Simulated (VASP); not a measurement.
# HfN (Fm-3m) in VASP: relaxation of cell and atoms with PBE

Aim: the relaxation of cell and atoms of HfN with PBE.

Program: VASP 6.6.1. These are calculated values, not measurements. Logs are shortened: lines on timing, memory, paths and dates and some standing lists are left out, and cuts for length are marked.

### 1 The cell of the first run

The structure is cubic, space group Fm-3m (No. 225). The conventional cell has a = 4.550 Å, b = 4.550 Å, c = 4.550 Å, α = 90.00°, β = 90.00°, γ = 90.00°. Within 3.0 Å of Hf (site symmetry m-3m) lie 6 N at 2.27 Å. Within 3.0 Å of N (site symmetry m-3m) lie 6 Hf at 2.27 Å.

### 2 Relaxation of cell and atoms, PBE

Contents of INCAR:

```
SYSTEM = HfN
PREC = Accurate
ENCUT = 600
EDIFF = 1E-7
ISMEAR = 0
SIGMA = 0.1
LREAL = .False.
LASPH = .True.
NELM = 120
ALGO = Normal
ISIF = 3
LWAVE = .False.
LCHARG = .False.
GGA = PE
IBRION = 2
NSW = 100
EDIFFG = -0.002
GGA_COMPAT = .False.
NELMIN = 4
```

Contents of KPOINTS:

```
regular mesh
0
Gamma
  16 16 16
  0 0 0
```

Contents of POSCAR:

```
HfN
1.0
    0.0000000000      2.2747766446      2.2747766446
    2.2747766446      0.0000000000      2.2747766446
    2.2747766446      2.2747766446      0.0000000000
Hf N
1 1
Direct
    0.0000000000      0.0000000000      0.0000000000
    0.5000000000      0.5000000000      0.5000000000
```

Potentials or basis: VASP PAW PBE potentials, release 64 (Hf_pv, N).

On the command line:

```
$ cat potpaw_PBE.64/Hf_pv/POTCAR potpaw_PBE.64/N/POTCAR > POTCAR
$ mpirun -np 1 vasp_std > vasp.out
```

OUTCAR:

```text
SYSTEM = HfN
   PREC = Accurate
   ENCUT = 600
   EDIFF = 1E-7
   ISMEAR = 0
   LREAL = .False.
   LASPH = .True.
   NELM = 120
   ISIF = 3
   GGA = PE
   IBRION = 2
   NSW = 100
   EDIFFG = -0.002
   NELMIN = 4

 ion  position               nearest neighbor table
   1  0.000  0.000  0.000-   2 2.27   2 2.27   2 2.27   2 2.27   2 2.27   2 2.27
   2  0.500  0.500  0.500-   1 2.27   1 2.27   1 2.27   1 2.27   1 2.27   1 2.27

  LATTYP: Found a face centered cubic cell.
 ALAT       =     4.5495532892

  Lattice vectors:

 A1 = (   0.0000000000,   2.2747766446,   2.2747766446)
 A2 = (   2.2747766446,   0.0000000000,   2.2747766446)
 A3 = (   2.2747766446,   2.2747766446,   0.0000000000)

Analysis of symmetry for initial positions (statically):
=====================================================================
 Subroutine PRICEL returns:
 Original cell was already a primitive cell.

 Routine SETGRP: Setting up the symmetry group for a
 face centered cubic supercell.

 Subroutine GETGRP returns: Found 48 space group operations
 (whereof 48 operations were pure point group operations)
 out of a pool of 48 trial point group operations.

The static configuration has the point symmetry O_h .

Analysis of symmetry for dynamics (positions and initial velocities):
=====================================================================
 Subroutine PRICEL returns:
 Original cell was already a primitive cell.

 Routine SETGRP: Setting up the symmetry group for a
 face centered cubic supercell.

 Subroutine GETGRP returns: Found 48 space group operations
 (whereof 48 operations were pure point group operations)
 out of a pool of 48 trial point group operations.

The dynamic configuration has the point symmetry O_h .

 Subroutine INISYM returns: Found 48 space group operations
 (whereof 48 operations are pure point group operations),
 and found     1 'primitive' translations

----------------------------------------------------------------------------------------

                                     Primitive cell

  volume of cell :      23.5422

  direct lattice vectors                    reciprocal lattice vectors
     0.000000000  2.274776645  2.274776645    -0.219801800  0.219801800  0.219801800
     2.274776645  0.000000000  2.274776645     0.219801800 -0.219801800  0.219801800
     2.274776645  2.274776645  0.000000000     0.219801800  0.219801800 -0.219801800

  length of vectors
     3.217019982  3.217019982  3.217019982     0.380707884  0.380707884  0.380707884

[... 101 lines left out ...]
  volume/ion in A,a.u.               =      11.77        79.44
  Fermi-wavevector in a.u.,A,eV,Ry     =   1.408715  2.662085 27.000464  1.984478
  Thomas-Fermi vector in A             =   2.530845
   LORBIT       =      0    0 simple, 1 ext, 2 COOP (PROOUT), +10 PAW based schemes
   GGA     = PE    functional components
   LHFCALC =     F    Hartree Fock is set to
   AEXX    =    0.0000 exact exchange contribution
   IVDW    =     0    specifies the selected vdW correction
   LEPSILON=     F    determine dielectric tensor
   LRPA    =     F    only Hartree local field effects (RPA)
 conjugate gradient relaxation of ions
 non-spin polarized calculation
 Gauss-broadening in eV      SIGMA  =   0.10
  energy-cutoff  :      600.00
  volume of cell :       23.54
 maximum number of plane-waves:       817
 NGX is ok and might be reduce to    28

--------------------------------------- Ionic step        1  -------------------------------------------

 number of electron      15.0000000 magnetization

 Free energy of the ion-electron system (eV)
  ---------------------------------------------------
  ext. energy  EPLUGINS =         0.00000000
  ---------------------------------------------------
  free energy    TOTEN  =       -21.76030551 eV

  energy without entropy =      -21.75734210  energy(sigma->0) =      -21.75882380

------------------------ aborting loop because EDIFF is reached ----------------------------------------

  FORCE on cell =-STRESS in cart. coord.  units (eV):
  Direction    XX          YY          ZZ          XY          YZ          ZX
  --------------------------------------------------------------------------------------
  -------------------------------------------------------------------------------------
  Total       -0.4032839     -0.4032839     -0.4032839      0.0000000      0.0000000      0.0000000
  in kB      -27.4457525    -27.4457525    -27.4457525      0.0000000      0.0000000      0.0000000
  external PRESSURE =     -27.4457525 kB  Pullay stress =       0.0000000 kB
[... 59 lines left out ...]
--------------------------------------- Ionic step        3  -------------------------------------------

 number of electron      15.0000001 magnetization

 Free energy of the ion-electron system (eV)
  ---------------------------------------------------
  ext. energy  EPLUGINS =         0.00000000
  ---------------------------------------------------
  free energy    TOTEN  =       -21.76242147 eV

  energy without entropy =      -21.75947427  energy(sigma->0) =      -21.76094787

 E-fermi :   8.2924     XC(G=0): -12.6774

 val. band max:        8.2920031066   @ k =  -0.1250   0.0625   0.0000
 cond. band min:       8.2962115822   @ k =   0.3750   0.1250   0.0000
 fundamental gap:      0.0042084756
 Fermi energy:         8.2924025286

 k-point     1 :       0.0000    0.0000    0.0000
  band No.  band energies     occupation
      1     -22.9031      2.00000
      2     -22.9031      2.00000
      3     -22.9031      2.00000
      4      -9.1568      2.00000
      5       5.2763      2.00000
      6       5.2763      2.00000
      7       5.2763      2.00000
      8       7.9506      2.00000
      9       7.9506      2.00000
     10       7.9506      2.00000
     11       9.9883      0.00000
[... 309 lines left out ...]
 k-point    24 :      -0.0625    0.0625    0.0000
  band No.  band energies     occupation
      1     -22.9950      2.00000
      2     -22.9263      2.00000
      3     -22.9050      2.00000
      4      -8.9271      2.00000
      5       4.2646      2.00000
      6       4.6241      2.00000
      7       4.9317      2.00000
      8       8.1106      1.98985
      9       8.1227      1.98361
     10       8.5536      0.00022
     11      10.2869      0.00000

 [... further k-points ...]

------------------------ aborting loop because EDIFF is reached ----------------------------------------

  FORCE on cell =-STRESS in cart. coord.  units (eV):
  Direction    XX          YY          ZZ          XY          YZ          ZX
  --------------------------------------------------------------------------------------
  -------------------------------------------------------------------------------------
  Total       -0.0008772     -0.0008772     -0.0008772      0.0000000      0.0000000      0.0000000
  in kB       -0.0603187     -0.0603187     -0.0603187      0.0000000      0.0000000      0.0000000
  external PRESSURE =      -0.0603187 kB  Pullay stress =       0.0000000 kB
[... 17 lines left out ...]
  FREE ENERGIE OF THE ION-ELECTRON SYSTEM (eV)
  ---------------------------------------------------
  free  energy   TOTEN  =       -21.7624214740 eV

  energy  without entropy=      -21.7594742680  energy(sigma->0) =      -21.76094787

 reached required accuracy - stopping structural energy minimisation
```

OSZICAR:

```text
N       E                     dE             d eps       ncg     rms          rms(c)
DAV:   1     0.440973457703E+02    0.44097E+02   -0.89088E+03  3190   0.143E+03
[... 25 lines left out ...]
DAV:   1    -0.217808242988E+02   -0.25541E-01   -0.50965E-01  3190   0.731E+00    0.234E+00
DAV:   2    -0.217667421894E+02    0.14082E-01   -0.23744E-02  3298   0.150E+00    0.108E+00
DAV:   3    -0.217625859257E+02    0.41563E-02   -0.88621E-03  3549   0.917E-01    0.678E-01
DAV:   4    -0.217624436935E+02    0.14223E-03   -0.53840E-04  4084   0.243E-01    0.414E-01
DAV:   5    -0.217624231155E+02    0.20578E-04   -0.57538E-05  3785   0.643E-02    0.441E-02
DAV:   6    -0.217624212948E+02    0.18206E-05   -0.63281E-06  4045   0.253E-02    0.105E-02
DAV:   7    -0.217624214941E+02   -0.19928E-06   -0.25881E-07  3561   0.542E-03    0.463E-03
DAV:   8    -0.217624214740E+02    0.20076E-07   -0.36173E-08  1973   0.150E-03
   3 F= -.21762421E+02 E0= -.21760948E+02  d E =-.211597E-02
```

It took 1.7 min on 1 thread of Intel Xeon (Emerald Rapids), shared host; peak memory 0.21 GiB.

Results:

- Free energy: -21.7624 eV
- Relaxed volume: 11.65 Å³/atom
- Relaxed cell: a = 3.206 Å, b = 3.206 Å, c = 3.206 Å, α = 60.00°, β = 60.00°, γ = 60.00°
- Space group after relaxing (to 0.1 Å): Fm-3m (No. 225)
- Energy gained by relaxing: 1.1 meV/atom
- Ionic steps: 3
- Pressure after relaxing: 0.0 GPa
- Band gap on the k mesh: zero (an odd number of electrons rules out a gap without spin polarisation)

Step by step:
```
step  energy change (eV)  largest force (eV/Å)  pressure (GPa)  volume (Å³)
   1              0.0000                0.0000           -2.74        23.54
   2              0.0050                0.0000            5.34        22.86
   3             -0.0021                0.0000           -0.01        23.30
```

Final structure:
```
Hf N
1.0
     0.00000    2.26693    2.26693
     2.26693    0.00000    2.26693
     2.26693    2.26693    0.00000
Hf N
1 1
Direct
  0.00000 0.00000 0.00000
  0.50000 0.50000 0.50000
```

Caveat: spin-orbit coupling is left out, which moves the levels of the heavy elements; an odd number of electrons without spin polarisation forces a metal; a magnetic or distorted state may lie lower.
